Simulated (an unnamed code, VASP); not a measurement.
# Two plane-wave programs on C25O

```
CELL_PARAMETERS angstrom
5.05093 0.00000 0.00000
-2.52547 4.37424 0.00000
0.00000 0.00000 24.36757
ATOMIC_POSITIONS crystal
C 0.16667 0.33333 0.16415
C 0.16667 0.83333 0.16415
C 0.66667 0.33333 0.16415
C 0.66667 0.83333 0.16415
C 0.00000 0.00000 0.18531
C 0.00000 0.50000 0.18531
C 0.50000 0.00000 0.18531
C 0.50000 0.50000 0.18531
C 0.00000 0.00000 0.24877
C 0.00000 0.50000 0.24877
C 0.50000 0.00000 0.24877
C 0.50000 0.50000 0.24877
C 0.33333 0.16667 0.26260
C 0.33333 0.66667 0.26260
C 0.83333 0.16667 0.26260
C 0.83333 0.66667 0.26260
C 0.33333 0.16667 0.42546
C 0.33333 0.66667 0.42546
C 0.83333 0.16667 0.42546
C 0.83333 0.66667 0.42546
C 0.16667 0.33333 0.42547
C 0.16667 0.83333 0.42547
C 0.66667 0.33333 0.42547
C 0.66667 0.83333 0.42547
C 0.66667 0.83333 0.48990
O 0.79926 0.70074 0.48990
```

Alike in both runs: task single point; functional PBE; k mesh 6 × 6 × 1; occupations gaussian, width 0.05 eV; no spin polarisation.

```csv
,VASP,unnamed code
version,VASP 6.6.1,unnamed code
potentials or method,"VASP PAW PBE potentials, release 64 (C, O)","scalar-relativistic, plane waves, PAW"
plane-wave cutoff (eV),520,420
valence electrons in the cell,106,106
```

```tsv
	VASP	unnamed code	unnamed code less VASP
gap on the k mesh at the Fermi level (eV)	none	none	-
rms of the force components (eV/Å)	2.830	2.762	-0.0681
```

Atom by atom the forces differ by 0.134 eV/Å (rms over components). A gap of «none» marks a metal or a gap that the smearing closes. With one functional, cell and mesh, what is left measures potentials, basis and numerics. The unnamed code's warnings: xc potential rough in thin density.

Noted on VASP's run: the standard files for N, O and F lose accuracy on very short bonds.

How long it took:

- unnamed code: 98 s of wall time on 2 threads of an Arm Neoverse N1, started by `dft run input.yaml --threads 2 --pin off --max-ram 6144MiB --backend cpu --events-out ev --progress --plain --runs-dir out`.

Each time is that of a single run on a host shared with other jobs, which can slow it. A run may also have computed things that aren't shown. The unnamed code was a development build. These times show the scale of the cost.
